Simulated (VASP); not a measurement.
# Ga2SnO4 in VASP: a series of runs

Ga2SnO4 is run at these levels: PBE; tasks: single point.

Everything below comes from runs of VASP 6.6.1. Logs are shortened: lines on timing, memory, paths and dates and some standing lists are left out, and cuts for length are marked.

## Step 1: The cell of the first run

The typed cell holds 7 atoms: a = 6.165 Å, b = 6.165 Å, c = 4.170 Å, α = 70.24°, β = 70.23°, γ = 39.53°.

The cell was generated, and may not be a known phase.

## Step 2: Single point, PBE

Input file INCAR:

```
PREC = Accurate
ENCUT = 600
EDIFF = 1E-6
ISMEAR = 0
SIGMA = 0.15
LREAL = False
LASPH = True
NELM = 120
ALGO = Normal
ISIF = 2
LWAVE = False
LCHARG = False
GGA = PE
NBANDS = 41
GGA_COMPAT = False
```

Input file KPOINTS:

```
regular mesh
0
Gamma
  3 3 3
```

Input file POSCAR:

```
Ga2SnO4
1.0
    0.0000000000      2.9492318441      5.4143221999
    2.9482603162      0.0000000000      5.4143221999
    2.9482603162      2.9492318441      0.0000000000
Ga Sn O
2 1 4
Direct
    0.3553565520      0.3553565520      0.6446434480
    0.6446434480      0.6446434480      0.3553565520
    0.0000000000      0.0000000000      0.0000000000
    0.0000000000      0.0000000000      0.5000000000
    0.5000000000      0.5000000000      0.0000000000
    0.1860892298      0.1860892298      0.8139107702
    0.8139107702      0.8139107702      0.1860892298
```

Potentials or basis: VASP PAW PBE potentials, release 64 (Ga_d, Sn_d, O).

The run is started by

```console
cat potpaw_PBE.64/Ga_d/POTCAR potpaw_PBE.64/Sn_d/POTCAR potpaw_PBE.64/O/POTCAR > POTCAR
mpirun -np 1 vasp_std > vasp.out
```

OUTCAR:

```text
PREC = Accurate
   ENCUT = 600
   EDIFF = 1E-6
   ISMEAR = 0
   LREAL = False
   LASPH = True
   NELM = 120
   ISIF = 2
   GGA = PE

 ion  position               nearest neighbor table
   1  0.355  0.355  0.645-   6 1.83   3 3.34   3 3.34   3 3.34   3 3.34
   2  0.645  0.645  0.355-   7 1.83   3 3.34   3 3.34   3 3.34   3 3.34
   3  0.000  0.000  0.000-   6 2.02   7 2.02   4 2.09   4 2.09   5 2.09   5 2.09   1 3.34   2 3.34
                             1 3.34   2 3.34   2 3.34   1 3.34   1 3.34   2 3.34
   4  0.000  0.000  0.500-   3 2.09   3 2.09
   5  0.500  0.500  0.000-   3 2.09   3 2.09
   6  0.186  0.186  0.814-   1 1.83   3 2.02
   7  0.814  0.814  0.186-   2 1.83   3 2.02

  LATTYP: Found a face centered orthorhombic cell.
 ALAT       =     5.8965206324
 B/A-ratio  =     1.0003295258
 C/A-ratio  =     1.8364464529

  Lattice vectors:

 A1 = (   0.0000000000,   2.9492318441,   5.4143221999)
 A2 = (   2.9482603162,   0.0000000000,   5.4143221999)
 A3 = (   2.9482603162,   2.9492318441,   0.0000000000)

Analysis of symmetry for initial positions (statically):
=====================================================================
 Subroutine PRICEL returns:
 Original cell was already a primitive cell.

 Routine SETGRP: Setting up the symmetry group for a
 face centered orthorhombic supercell.

 Subroutine GETGRP returns: Found  8 space group operations
 (whereof  8 operations were pure point group operations)
 out of a pool of  8 trial point group operations.

The static configuration has the point symmetry D_2h.

Analysis of symmetry for dynamics (positions and initial velocities):
=====================================================================
 Subroutine PRICEL returns:
 Original cell was already a primitive cell.

 Routine SETGRP: Setting up the symmetry group for a
 face centered orthorhombic supercell.

 Subroutine GETGRP returns: Found  8 space group operations
 (whereof  8 operations were pure point group operations)
 out of a pool of  8 trial point group operations.

The dynamic configuration has the point symmetry D_2h.

 Subroutine INISYM returns: Found  8 space group operations
 (whereof  8 operations are pure point group operations),
 and found     1 'primitive' translations

----------------------------------------------------------------------------------------

[... 87 lines left out ...]
   EDIFFG = 0.1E-04   stopping-criterion for IOM
   NSW    =      0    number of steps for IOM
   IBRION =     -1    ionic relax: 0-MD 1-quasi-New 2-CG
   NFREE  =      0    steps in history (QN), initial steepest desc. (CG)
   ISIF   =      2    stress and relaxation
   ISYM   =      2    0-nonsym 1-usesym 2-fastsym
   POTIM  = 0.5000    time-step for ionic-motion
   TEBEG  =    0.0;   TEEND  =   0.0 temperature during run
   PSTRESS=    0.0 pullay stress
   NELECT =      64.0000    total number of electrons
   NUPDOWN=      -1.0000    fix difference up-down
   EMIN   =  10.00;   EMAX   =-10.00  energy-range for DOS
   EFERMI =   0.00;   METHOD = LEGACY
   ISMEAR =     0;   SIGMA  =   0.15  broadening in eV -4-tet -1-fermi 0-gaus
   EFERMI_NEDOS =   21; number of points for ismear=-14 and -15
   IALGO  =     38    algorithm
   IMIX   =      4    mixing-type and parameters
     AMIX     =   0.40;   BMIX     =  1.00
     AMIX_MAG =   1.60;   BMIX_MAG =  1.00
  volume/ion in A,a.u.               =      13.45        90.77
  Fermi-wavevector in a.u.,A,eV,Ry     =   1.439412  2.720095 28.190017  2.071908
  Thomas-Fermi vector in A             =   2.558271
   LORBIT       =      0    0 simple, 1 ext, 2 COOP (PROOUT), +10 PAW based schemes
   GGA     = PE    functional components
   LHFCALC =     F    Hartree Fock is set to
   AEXX    =    0.0000 exact exchange contribution
   IVDW    =     0    specifies the selected vdW correction
   LEPSILON=     F    determine dielectric tensor
   LRPA    =     F    only Hartree local field effects (RPA)
 non-spin polarized calculation
 Gauss-broadening in eV      SIGMA  =   0.15
  energy-cutoff  :      600.00
  volume of cell :       94.16
 maximum number of plane-waves:      3169
 NGX is ok and might be reduce to    50
   NGX = 25   NGY = 25   NGZ = 17

 number of electron      64.0000009 magnetization

 Free energy of the ion-electron system (eV)
  ---------------------------------------------------
  ext. energy  EPLUGINS =         0.00000000
  ---------------------------------------------------
  free energy    TOTEN  =       -35.95393324 eV

  energy without entropy =      -35.94019339  energy(sigma->0) =      -35.94706331

 E-fermi :   5.1765     XC(G=0): -10.7940

 val. band max:        4.9986101235   @ k =  -0.3333   0.0000   0.3333
 cond. band min:       5.2482010950   @ k =   0.3333   0.3333   0.0000
 fundamental gap:      0.2495909716
 Fermi energy:         5.1764743491

 k-point     1 :       0.0000    0.0000    0.0000
  band No.  band energies     occupation
      1     -17.2086      2.00000
      2     -17.0726      2.00000
      3     -16.4305      2.00000
      4     -16.3575      2.00000
      5     -16.3573      2.00000
      6     -14.5486      2.00000
[... 341 lines left out ...]
     40      13.0964      0.00000
     41      13.4391      0.00000

------------------------ aborting loop because EDIFF is reached ----------------------------------------

  FORCE on cell =-STRESS in cart. coord.  units (eV):
  Direction    XX          YY          ZZ          XY          YZ          ZX
  --------------------------------------------------------------------------------------
  -------------------------------------------------------------------------------------
  Total        0.0852700      0.0701664      0.2108567     -0.0000000      0.0000000      0.0000000
  in kB        1.4509680      1.1939634      3.5879727     -0.0000000      0.0000000      0.0000000
  external PRESSURE =       2.0776347 kB  Pullay stress =       0.0000000 kB

 VOLUME and BASIS-vectors are now :
 -----------------------------------------------------------------------------
  energy-cutoff  :      600.00
  volume of cell :       94.16
      direct lattice vectors                 reciprocal lattice vectors
     0.000000000  2.949231844  5.414322200    -0.169591538  0.169535671  0.092347663
     2.948260316  0.000000000  5.414322200     0.169591538 -0.169535671  0.092347663
     2.948260316  2.949231844  0.000000000     0.169591538  0.169535671 -0.092347663

 POSITION                                       TOTAL-FORCE (eV/Angst)
 -----------------------------------------------------------------------------------
      2.94826      2.94923      3.84803        -0.000000      0.000000      0.073803
      2.94826      2.94923      6.98061        -0.000000      0.000000     -0.073803
      0.00000      0.00000      0.00000        -0.000000      0.000000      0.000000
      1.47413      1.47462      0.00000        -0.000000      0.000000      0.000000
      1.47413      1.47462      5.41432         0.000000     -0.000000      0.000000
      2.94826      2.94923      2.01509        -0.000000      0.000000      0.020726
      2.94826      2.94923      8.81355        -0.000000      0.000000     -0.020726
 -----------------------------------------------------------------------------------
    total drift:                               -0.000000      0.000000     -0.000000

  FREE ENERGIE OF THE ION-ELECTRON SYSTEM (eV)
  ---------------------------------------------------
  free  energy   TOTEN  =       -35.9539332363 eV

  energy  without entropy=      -35.9401933855  energy(sigma->0) =      -35.94706331
```

OSZICAR:

```text
N       E                     dE             d eps       ncg     rms          rms(c)
DAV:   1     0.809141609010E+03    0.80914E+03   -0.32423E+04   713   0.281E+03
DAV:   2     0.111842558959E+03   -0.69730E+03   -0.65225E+03   696   0.732E+02
DAV:   3    -0.314090763225E+02   -0.14325E+03   -0.13780E+03   741   0.238E+02
DAV:   4    -0.425308387963E+02   -0.11122E+02   -0.10909E+02   824   0.705E+01
DAV:   5    -0.429207952134E+02   -0.38996E+00   -0.38882E+00   824   0.126E+01    0.160E+01
DAV:   6    -0.360988618488E+02    0.68219E+01   -0.25816E+01  1164   0.604E+01    0.612E+00
DAV:   7    -0.360171685390E+02    0.81693E-01   -0.26655E+00   796   0.116E+01    0.334E+00
DAV:   8    -0.359680443073E+02    0.49124E-01   -0.38180E-01   879   0.413E+00    0.103E+00
DAV:   9    -0.359541556172E+02    0.13889E-01   -0.41725E-02   928   0.224E+00    0.370E-01
DAV:  10    -0.359533719807E+02    0.78364E-03   -0.16995E-02   934   0.801E-01    0.139E-01
DAV:  11    -0.359539259914E+02   -0.55401E-03   -0.23074E-03   862   0.419E-01    0.843E-02
DAV:  12    -0.359539274627E+02   -0.14713E-05   -0.28103E-04   792   0.150E-01    0.302E-02
DAV:  13    -0.359539346506E+02   -0.71879E-05   -0.10596E-04   856   0.630E-02    0.160E-02
DAV:  14    -0.359539334192E+02    0.12314E-05   -0.11925E-05   784   0.230E-02    0.410E-03
DAV:  15    -0.359539332363E+02    0.18296E-06   -0.92962E-07   504   0.759E-03
   1 F= -.35953933E+02 E0= -.35947063E+02  d E =-.137399E-01
```

Run time: 83 s. Hardware: 1 thread of Intel Xeon (Emerald Rapids), shared host; peak memory 0.29 GiB.

Results:

```
Free energy            : -35.9539 eV
Pressure               : 0.2 GPa
Largest force          : 0.074 eV/Å
Band gap on the k mesh : 0.25 eV (least direct gap 0.69 eV)
```

Forces in eV/Å, atoms in the order of the input:
```
Ga   0.000  0.000  0.074
Ga   0.000  0.000 -0.074
Sn   0.000  0.000  0.000
O    0.000  0.000  0.000
O    0.000  0.000  0.000
O    0.000  0.000  0.021
O    0.000  0.000 -0.021
```

Caveat: the k points lie up to 0.54 Å⁻¹ apart; semilocal functionals underestimate gaps, and a narrow one can read as zero; spin-orbit coupling is left out, which moves the levels of the heavy elements. A k mesh can miss the band edges.

## Step 3: Single point, PBE

This run uses another cell than the first one, of 13.42 Å³/atom.

Input file INCAR:

```
SYSTEM = Ga2SnO4
PREC = Accurate ; ENCUT = 600
EDIFF = 1E-6 ; ISMEAR = 0
SIGMA = 0.15 ; LREAL = .False.
LASPH = .True. ; NELM = 120
ALGO = Normal ; ISIF = 2
LWAVE = .False. ; LCHARG = .False.
GGA = PE ; NBANDS = 41
GGA_COMPAT = .False.
```

Input file KPOINTS:

```
regular mesh
0
Gamma
  4 4 4
  0 0 0
```

Input file POSCAR:

```
Ga2SnO4
1.0
   -2.0823929093      2.0823929093      5.4171884396
    2.0823929093     -2.0823929093      5.4171884396
    2.0823929093      2.0823929093     -5.4171884396
Ga Sn O
2 1 4
Direct
    0.8556572647      0.8556572647      0.0000000000
    0.1443427353      0.1443427353      0.0000000000
    0.5000000000      0.5000000000      0.0000000000
    0.0000000000      0.5000000000      0.5000000000
    0.5000000000      0.0000000000      0.5000000000
    0.6865533856      0.6865533856      0.0000000000
    0.3134466144      0.3134466144      0.0000000000
```

Potentials or basis: VASP PAW PBE potentials, release 64 (Ga_d, Sn_d, O).

The run is started by

```console
cat potpaw_PBE.64/Ga_d/POTCAR potpaw_PBE.64/Sn_d/POTCAR potpaw_PBE.64/O/POTCAR > POTCAR
mpirun -np 1 vasp_std > vasp.out
```

OUTCAR:

```text
SYSTEM = Ga2SnO4
   PREC = Accurate
   ENCUT = 600
   EDIFF = 1E-6
   ISMEAR = 0
   LREAL = .False.
   LASPH = .True.
   NELM = 120
   ISIF = 2
   GGA = PE

 ion  position               nearest neighbor table
   1  0.856  0.856  0.000-   6 1.83   3 3.33   3 3.33   3 3.33   3 3.33
   2  0.144  0.144  0.000-   7 1.83   3 3.33   3 3.33   3 3.33   3 3.33
   3  0.500  0.500  0.000-   6 2.02   7 2.02   4 2.08   5 2.08   5 2.08   4 2.08   2 3.33   1 3.33
                             2 3.33   1 3.33   2 3.33   1 3.33   2 3.33   1 3.33
   4  0.000  0.500  0.500-   3 2.08   3 2.08
   5  0.500  0.000  0.500-   3 2.08   3 2.08
   6  0.687  0.687  0.000-   1 1.83   3 2.02
   7  0.313  0.313  0.000-   2 1.83   3 2.02

  LATTYP: Found a body centered tetragonal cell.
 ALAT       =     4.1647858186
 C/A-ratio  =     2.6014247433

  Lattice vectors:

 A1 = (  -2.0823929093,   2.0823929093,   5.4171884396)
 A2 = (   2.0823929093,  -2.0823929093,   5.4171884396)
 A3 = (   2.0823929093,   2.0823929093,  -5.4171884396)

Analysis of symmetry for initial positions (statically):
[... 177 lines left out ...]
 Fermi energy:         5.4007618536

 k-point     1 :       0.0000    0.0000    0.0000
  band No.  band energies     occupation
      1     -17.1661      2.00000
      2     -17.0134      2.00000
      3     -16.3672      2.00000
      4     -16.2982      2.00000
      5     -16.2982      2.00000
      6     -14.5373      2.00000
[... 561 lines left out ...]
     40      12.5634      0.00000
     41      13.0027      0.00000

------------------------ aborting loop because EDIFF is reached ----------------------------------------

  FORCE on cell =-STRESS in cart. coord.  units (eV):
  Direction    XX          YY          ZZ          XY          YZ          ZX
  --------------------------------------------------------------------------------------
  -------------------------------------------------------------------------------------
  Total        0.4723188      0.4723188      0.0678755     -0.0000000      0.0000000     -0.0000000
  in kB        8.0535339      8.0535339      1.1573482     -0.0000000      0.0000000     -0.0000000
  external PRESSURE =       5.7548053 kB  Pullay stress =       0.0000000 kB

 VOLUME and BASIS-vectors are now :
 -----------------------------------------------------------------------------
  energy-cutoff  :      600.00
  volume of cell :       93.96
      direct lattice vectors                 reciprocal lattice vectors
    -2.082392909  2.082392909  5.417188440     0.000000000  0.240108386  0.092298801
     2.082392909 -2.082392909  5.417188440     0.240108386  0.000000000  0.092298801
     2.082392909  2.082392909 -5.417188440     0.240108386  0.240108386  0.000000000

 POSITION                                       TOTAL-FORCE (eV/Angst)
 -----------------------------------------------------------------------------------
      0.00000      0.00000      9.27051         0.000000      0.000000      0.066996
      0.00000      0.00000      1.56386         0.000000      0.000000     -0.066996
      0.00000      0.00000      5.41719        -0.000000     -0.000000     -0.000000
      2.08239      0.00000      0.00000        -0.000000     -0.000000     -0.000000
      0.00000      2.08239      0.00000        -0.000000     -0.000000     -0.000000
      0.00000      0.00000      7.43838        -0.000000     -0.000000      0.009596
      0.00000      0.00000      3.39600        -0.000000     -0.000000     -0.009596
 -----------------------------------------------------------------------------------
    total drift:                               -0.000000     -0.000000      0.000000

  FREE ENERGIE OF THE ION-ELECTRON SYSTEM (eV)
  ---------------------------------------------------
  free  energy   TOTEN  =       -35.9879888670 eV

  energy  without entropy=      -35.9703524170  energy(sigma->0) =      -35.97917064
```

OSZICAR:

```text
N       E                     dE             d eps       ncg     rms          rms(c)
DAV:   1     0.800954022040E+03    0.80095E+03   -0.33129E+04  1218   0.287E+03
DAV:   2     0.106914068118E+03   -0.69404E+03   -0.65039E+03  1138   0.735E+02
DAV:   3    -0.330434043447E+02   -0.13996E+03   -0.13381E+03  1249   0.235E+02
DAV:   4    -0.425600445604E+02   -0.95166E+01   -0.94338E+01  1258   0.671E+01
DAV:   5    -0.429313122208E+02   -0.37127E+00   -0.37001E+00  1356   0.130E+01    0.159E+01
DAV:   6    -0.361118458620E+02    0.68195E+01   -0.25348E+01  1791   0.584E+01    0.598E+00
DAV:   7    -0.360501612981E+02    0.61685E-01   -0.25085E+00  1215   0.109E+01    0.330E+00
DAV:   8    -0.360035511069E+02    0.46610E-01   -0.46123E-01  1395   0.442E+00    0.872E-01
DAV:   9    -0.359879542019E+02    0.15597E-01   -0.39053E-02  1577   0.221E+00    0.356E-01
DAV:  10    -0.359874196111E+02    0.53459E-03   -0.17412E-02  1418   0.777E-01    0.132E-01
DAV:  11    -0.359880310068E+02   -0.61140E-03   -0.23013E-03  1383   0.448E-01    0.790E-02
DAV:  12    -0.359879810782E+02    0.49929E-04   -0.28382E-04  1458   0.156E-01    0.276E-02
DAV:  13    -0.359879892822E+02   -0.82040E-05   -0.10163E-04  1266   0.613E-02    0.138E-02
DAV:  14    -0.359879888670E+02    0.41528E-06   -0.96390E-06  1474   0.202E-02
   1 F= -.35987989E+02 E0= -.35979171E+02  d E =-.176364E-01
```

stdout:

```text
POSCAR found type information on POSCAR GaSnO
 POSCAR found :  3 types and       7 ions
 scaLAPACK will be used
 LDA part: xc-table for (Slater+PW92), standard interpolation
 POSCAR, INCAR and KPOINTS ok, starting setup
 FFT: planning ... GRIDC
 FFT: planning ... GRID_SOFT
 FFT: planning ... GRID
 WAVECAR not read
 entering main loop
```

Wall time 1.7 min (1 thread of Intel Xeon 8481C, shared host); peak memory 0.37 GiB.

Results:

```yaml
Free_energy: -35.9880 eV
Pressure: 0.6 GPa
Largest_force: 0.067 eV/Å
Band_gap_on_the_k_mesh: zero (bands 32 and 33 overlap by 0.42 eV)
```

Forces on the atoms (eV/Å):
```
Ga   0.000  0.000  0.067
Ga   0.000  0.000 -0.067
Sn   0.000  0.000  0.000
O    0.000  0.000  0.000
O    0.000  0.000  0.000
O    0.000  0.000  0.010
O    0.000  0.000 -0.010
```

Levels at points of the mesh, in eV from the Fermi level:
```tsv
k point	band 28	band 29	band 30	band 31	band 32	band 33	band 34	band 35	band 36	band 37
(0.00, 0.00, 0.00)	-3.52	-3.50	-3.33	-2.14	-2.14	0.90	1.52	4.39	5.55	5.55
(0.50, 0.00, 0.00)	-2.81	-2.73	-2.66	-2.30	0.17	0.46	2.91	4.09	4.39	4.60
(0.50, 0.50, 0.00)	-2.54	-2.51	-2.45	-1.77	-1.14	0.95	3.09	4.09	5.49	5.52
(0.50, 0.50, 0.50)	-3.06	-3.06	-2.49	-2.26	-2.26	0.77	0.86	4.71	4.71	6.41
```

Caveat: the k points lie up to 0.40 Å⁻¹ apart; semilocal functionals underestimate gaps, and a narrow one can read as zero; spin-orbit coupling is left out, which moves the levels of the heavy elements.

[end of part 1 of 2]

The gap in the log of VASP goes by the Fermi energy; the results here count the filled bands.